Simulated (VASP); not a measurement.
Co:

```
Co
1.0
     2.47152    0.00000    0.00000
    -1.23576    2.14040    0.00000
     0.00000    0.00000    4.02711
Co
2
Direct
  0.33333 0.66667 0.25000
  0.66667 0.33333 0.75000
```

Base run:

```yaml
Program: VASP 6.6.1
Functional: r2SCAN
Potentials_or_basis: VASP PAW PBE potentials, release 64 (Co)
Cutoff: 520 eV
k_mesh: 15 × 15 × 8
Occupations: gaussian, width 0.1 eV
Spin: collinear spin, ferromagnetic start
Starting_moments: "[1.891, 1.891] μB"
```

Its results: pressure -1.7 GPa; net moment 3.39 μB per cell; site moments Co +1.76 μB.

Task: The run is repeated on the same cell with these changes: occupations from gaussian, width 0.1 eV to fermi-dirac, width 0.1 eV. What comes out?

Result: Pressure -0.9 GPa; net moment 3.44 μB per cell; site moments Co +1.78 μB.

Caveats: the PAW data sets were made with another functional, which shifts forces and pressure a little.

Timing: of two timed runs behind this (r2SCAN single point; inputs of 2 atoms), the shorter took 3 min of wall time and the longer 4.9 min, on one MPI rank of Intel Xeon 8481C or virtual AMD Turin. Launch command: `mpirun -np 1 vasp_std > vasp.out`. The hosts were shared, so the times are rough.
